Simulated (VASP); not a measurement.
**HgTe: single point with PBE**

The system is HgTe.

```
Hg Te
1.0
     0.00000    3.15856    3.49104
     3.15856    0.00000    3.49104
     3.15856    3.15856    0.00000
Hg Te
1 1
Direct
  0.00000 0.00000 0.00000
  0.75000 0.75000 0.75000
```

This cell differs from its parent crystal: strain -0.050 along x and y, +0.050 along z.

| Property | Result |
| --- | --- |
| Program | VASP 6.6.1 |
| Task | single point |
| Functional | PBE |
| Potentials or basis | VASP PAW PBE potentials, release 64 (Hg, Te) |
| Cutoff | 520 eV |
| k mesh | 16 × 16 × 16 |
| Occupations | gaussian, width 0.15 eV |
| Spin | no spin polarisation |

The pressure is 2.0 GPa. The band gap on the k mesh is zero (filled and empty bands touch).

Stress tensor (GPa, compression positive):
```
2.59 0.00 0.00
0.00 2.59 0.00
0.00 0.00 0.95
```

Levels at points of the mesh, in eV from the Fermi level:
```tsv
k point	band 5	band 6	band 7	band 8	band 9	band 10	band 11	band 12	band 13	band 14
(0.00, 0.00, 0.00)	-6.89	-6.83	-1.03	-0.48	-0.08	-0.08	4.15	4.15	4.17	6.31
(0.50, 0.00, 0.00)	-6.84	-6.57	-5.44	-1.34	-0.87	0.45	4.70	5.16	6.71	7.59
(0.50, 0.50, 0.00)	-6.79	-6.56	-5.74	-2.04	-2.04	2.18	2.69	7.47	8.52	8.52
(0.50, 0.00, 0.50)	-6.82	-6.40	-5.26	-2.54	-2.31	1.49	2.25	8.04	8.10	8.43
```

It took 11 min on 1 thread of Oxide Virtual Turin-like Processor (shared host), peak memory 0.49 GiB.

Caveat: the cell differs from its parent crystal (strain -0.050 along x and y, +0.050 along z); semilocal functionals underestimate gaps, and a narrow one can read as zero; spin-orbit coupling is left out, which moves the levels of the heavy elements.
